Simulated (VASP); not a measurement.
Here is a VASP 6.6.1 calculation.

POSCAR

```
LiH17O9
1.0
    6.3011790000     -0.0237920000      0.0368600000
   -0.0237920000      6.2045890000      0.0127720000
    0.0368600000      0.0127720000      6.2162020000
O H Li
9 17 1
Direct
    0.3239179246     -0.0666269299      0.1017359707
    0.9164178069      0.4357609993      0.6878726432
    0.9164653914      0.5711097991      0.2977581603
    0.4143071300      0.2990775972      0.4935503737
    0.5615569426      0.5356881457     -0.1146424775
    0.2516783261      0.7330732770      0.5065408629
    1.0644068087      0.0825218457      0.4705786582
    0.6208915258      0.8876950362      0.5472435254
    0.8997093716     -0.0504499001      1.1060742651
    0.1583651775     -0.0540598983      0.0929591916
    0.3738126294      0.0068560979     -0.0270529014
    0.8722367706      0.5369392639      0.5766369182
    0.9277321555      0.3017792492      0.6151263212
    0.8786916616      0.6849518422      0.1927001762
    0.8208265976      0.4474122810      0.2677567399
    0.2857734197      0.2255694890      0.4410547499
    0.5066750985      0.1781959319      0.5341602537
    0.5744952182      0.6750699030     -0.0362436559
    0.7024014374      0.4922761947     -0.1612846347
    0.3655604937      0.7715477121      0.4040845572
    0.1542769885      0.6534723497      0.4183530718
    1.1297394304     -0.0584579103      0.5078349174
    0.9799455530      0.0471666212      0.3339622481
    0.6750949741      0.8961582399      0.3968291677
    0.7543238174      0.8955221340      0.6342068703
    0.8070309856      0.0307589958      1.0142463170
    0.3656210552      0.5280865403      0.6842246257
```

Contents of INCAR.step1:

```
PREC     = Accurate       # precision mode
ENCUT    = 720            # plane-wave cutoff, eV
ISMEAR   = -1             # smearing method
SIGMA    = 0.02           # smearing width, eV
LREAL    = False          # projectors in reciprocal space
LASPH    = True           # aspherical terms in the spheres
NELM     = 120            # most SCF steps
NBANDS   = 56             # bands
GGA      = PE             # functional
ALGO     = Normal         # electronic algorithm
EDIFF    = 1E-5           # SCF threshold, eV
LWAVE    = True           # write WAVECAR
LCHARG   = False          # write CHGCAR
GGA_COMPAT= False
```

INCAR.step2

```
PREC     = Accurate       # precision mode
ENCUT    = 720            # plane-wave cutoff, eV
EDIFF    = 1E-6           # SCF threshold, eV
ISMEAR   = -1             # smearing method
SIGMA    = 0.02           # smearing width, eV
LREAL    = False          # projectors in reciprocal space
LASPH    = True           # aspherical terms in the spheres
NELM     = 120            # most SCF steps
ALGO     = Normal         # electronic algorithm
ISIF     = 2              # what is computed and relaxed
LWAVE    = False          # write WAVECAR
LCHARG   = False          # write CHGCAR
METAGGA  = R2SCAN         # meta-GGA
LMIXTAU  = True         
IVDW     = 12             # dispersion correction
VDW_S6   = 1.0          
VDW_S8   = 0.78981345   
VDW_A1   = 0.49484001   
VDW_A2   = 5.73083694   
NBANDS   = 56             # bands
ISTART   = 1            
GGA_COMPAT= False
```

KPOINTS

```
regular mesh
0
Gamma
  1 1 1
```

Potentials or basis: VASP PAW PBE potentials, release 64 (O, H, Li_sv).

Run with:

```sh
$ cat potpaw_PBE.64/O/POTCAR potpaw_PBE.64/H/POTCAR potpaw_PBE.64/Li_sv/POTCAR > POTCAR
$ cp INCAR.step1 INCAR
$ mpirun -np 1 vasp_gam > vasp.out
$ cp INCAR.step2 INCAR
$ mpirun -np 1 vasp_gam > vasp.out
```

**Question.** What does it give for the pressure?

**Answer.** 0.1 GPa.

**Question.** What does it give for the dispersion energy per atom?

**Answer.** -0.021 eV.

Stress tensor (GPa, compression positive):
```
 0.01 -0.36 -0.29
-0.36  0.97 -0.17
-0.29 -0.17 -0.58
```

Caveat: the k points lie up to 1.01 Å⁻¹ apart, too coarse for converged energies, forces and pressures; the atoms stand as in a frame of molecular dynamics; the PAW data sets were made with another functional, which shifts forces and pressure a little.

Cost: the r2SCAN+D3(BJ) single point behind this (27 atoms in its input) needed 4.7 min on one MPI rank of Intel Xeon 8481C. The host was shared with other jobs, which can slow a run.
